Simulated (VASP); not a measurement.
Set up this calculation in VASP 6.6.1, as the native input.

```yaml
Task: electric field gradients
Functional: PBEsol
Potentials_or_basis: VASP PAW PBE potentials, release 64 (La, As)
Cutoff: 400 eV
k_mesh: 12 × 12 × 12
Occupations: fermi-dirac, width 0.05 eV
Spin: no spin polarisation
Dipole_correction: no
Further_INCAR_settings: ALGO = Normal; EDIFF = 1e-08; NBANDS = 15
```

The structure of LaAs lies in POSCAR:

```
LaAs
1.0
    0.0000000000      3.1237500000      3.0625000000
    3.1237500000      0.0000000000      3.0625000000
    3.1237500000      3.1237500000      0.0000000000
La As
1 1
Direct
    0.0000000000      0.0000000000      0.0000000000
    0.5000000000      0.5000000000      0.5000000000
```

This cell differs from its parent crystal: equal xx and yy strain of +2 %.

The input as run:

INCAR

```
SYSTEM = LaAs
PREC     = Accurate       ! precision mode
ENCUT    = 400            ! plane-wave cutoff, eV
EDIFF    = 1E-8           ! SCF threshold, eV
ISMEAR   = -1             ! smearing method
SIGMA    = 0.05           ! smearing width, eV
LREAL    = .FALSE.        ! projectors in reciprocal space
LASPH    = .TRUE.         ! aspherical terms in the spheres
NELM     = 200            ! most SCF steps
ALGO     = Normal         ! electronic algorithm
ISIF     = 2              ! what is computed and relaxed
LWAVE    = .FALSE.        ! write WAVECAR
LCHARG   = .FALSE.        ! write CHGCAR
GGA      = PS             ! functional
LEFG     = .TRUE.       
NBANDS   = 15             ! bands
GGA_COMPAT= .FALSE.      
LMAXMIX  = 6              ! l up to which the mixer works
```

KPOINTS

```
regular mesh
0
G
  12 12 12
  0 0 0
```

Potentials or basis: VASP PAW PBE potentials, release 64 (La, As).

Command:

```bash
$ cat potpaw_PBE.64/La/POTCAR potpaw_PBE.64/As/POTCAR > POTCAR
$ mpirun -np 1 vasp_std > vasp.out
```

Results of the run:

```json
{
  "Pressure": "-3.0 GPa",
  "Band gap on the k mesh": "zero (bands 8 and 9 overlap by 0.30 eV)",
  "Largest electric field gradient by atom": "La -27.9; As -16.2 V/Å²"
}
```

Caveat: the cell differs from its parent crystal (equal xx and yy strain of +2 %); semilocal functionals underestimate gaps, and a narrow one can read as zero; without QUAD_EFG the Cq values of the log hold for a quadrupole moment of 1 mb, not for the nuclei; the PAW data sets were made with another functional, which shifts forces and pressure a little; spin-orbit coupling is left out, which moves the levels of the heavy elements.

Wall time 4.6 min on 1 thread of Intel(R) Xeon(R) Platinum 8375C CPU @ 2.90GHz (Ice Lake) (shared host), peak memory 0.27 GiB.
